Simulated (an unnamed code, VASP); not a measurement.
# CsB2 in VASP and in the unnamed code

INCAR

```
PREC     = Accurate       # precision mode
ENCUT    = 600            # plane-wave cutoff, eV
EDIFF    = 1E-7           # SCF threshold, eV
ISMEAR   = 0              # smearing method
SIGMA    = 0.1            # smearing width, eV
LREAL    = False          # projectors in reciprocal space
LASPH    = True           # aspherical terms in the spheres
NELM     = 100            # most SCF steps
ALGO     = Normal         # electronic algorithm
ISIF     = 3              # what is computed and relaxed
LWAVE    = False          # write WAVECAR
LCHARG   = False          # write CHGCAR
GGA      = PE             # functional
IBRION   = 2              # ionic algorithm
NSW      = 100            # ionic steps
EDIFFG   = -0.01          # ionic threshold
```

The input KPOINTS:

```
Automatic mesh
0
Gamma
  8 8 4
```

Contents of POSCAR:

```
CsB2
1.0
    4.4591920900      0.0000000000      0.0000000000
    0.0000000000      4.4591920900      0.0000000000
    0.0000000000      0.0000000000     13.3775762600
Cs B
2 4
Direct
    0.0000000000      0.0000000000      0.1666666700
    0.0000000000      0.0000000000      0.8333333300
    0.5000000000      0.5000000000      0.0000000000
    0.5000000000      0.5000000000      0.6666666700
    0.0000000000      0.0000000000      0.5000000000
    0.5000000000      0.5000000000      0.3333333300
```

Input for the unnamed code:

```yaml
crystal:
  lattice:
    - [4.45919209, 0.0, 0.0]
    - [0.0, 4.45919209, 0.0]
    - [0.0, 0.0, 13.37757626]
  atoms:
    - { symbol: Cs, position: [0.0, 0.0, 0.16666667] }
    - { symbol: Cs, position: [0.0, 0.0, 0.83333333] }
    - { symbol: B, position: [0.5, 0.5, 0.0] }
    - { symbol: B, position: [0.5, 0.5, 0.66666667] }
    - { symbol: B, position: [0.0, 0.0, 0.5] }
    - { symbol: B, position: [0.5, 0.5, 0.33333333] }
basis:
  ecutwfc: 420
kpoints:
  mp_grid: { grid: [8, 8, 4] }
hamiltonian:
  xc: pbe
scf:
  occupations: { method: gaussian, width: 0.1 }
output:
  forces: true
  stress: true
  eigenvalues: true
relax:
  adjacent_minimum: "off"
  f_tol: 0.01
  max_steps: 80
  cell: { stress_tol: 0.05 }
```

Alike in both runs: task relaxation of cell and atoms; functional PBE; k mesh 8 × 8 × 4; occupations gaussian, width 0.1 eV; no spin polarisation.

|  | VASP | unnamed code |
| --- | --- | --- |
| version | VASP 6.6.1 | unnamed code |
| potentials or method | VASP PAW PBE potentials, release 64 (Cs_sv, B) | scalar-relativistic, plane waves, PAW |
| plane-wave cutoff (eV) | 600 | 420 |
| valence electrons in the cell | 30 | 30 |

The unnamed code gave:

| Item | Value |
| --- | --- |
| gap on the k mesh at the Fermi level, each at its own relaxed structure (eV) | none |
| relaxed volume (Å³/atom) | 19.25 |
| relaxed length of the cell vector where the two differ most in proportion (Å) | 3.152 |

Question: Which values does VASP return?

Answer: gap on the k mesh at the Fermi level, each at its own relaxed structure (eV): none; relaxed volume (Å³/atom): 19.41; relaxed length of the cell vector where the two differ most in proportion (Å): 3.162.

A gap of «none» marks a metal or a gap that the smearing closes.

Spin-orbit coupling is off throughout. Noted on VASP's run: the volume moved by over 15 %.

Run times:

|  | VASP | unnamed code |
| --- | --- | --- |
| wall time | not given | 226 s |
| run on | 1 core | 1 thread |
| processor | Intel Xeon 6975P-C (Granite Rapids) | Arm Neoverse V1 |
| launch command | `mpirun -np 1 vasp_std > vasp.out` | `dft run input.yaml --threads 1 --pin off --max-ram 2048MiB --backend cpu --events-out ev --progress --plain --runs-dir out` |

Each time is that of a single run on a host shared with other jobs, which can slow it. The unnamed code's time covers its whole relaxation, of 15 steps. The unnamed code was a development build. These times show the scale of the cost.
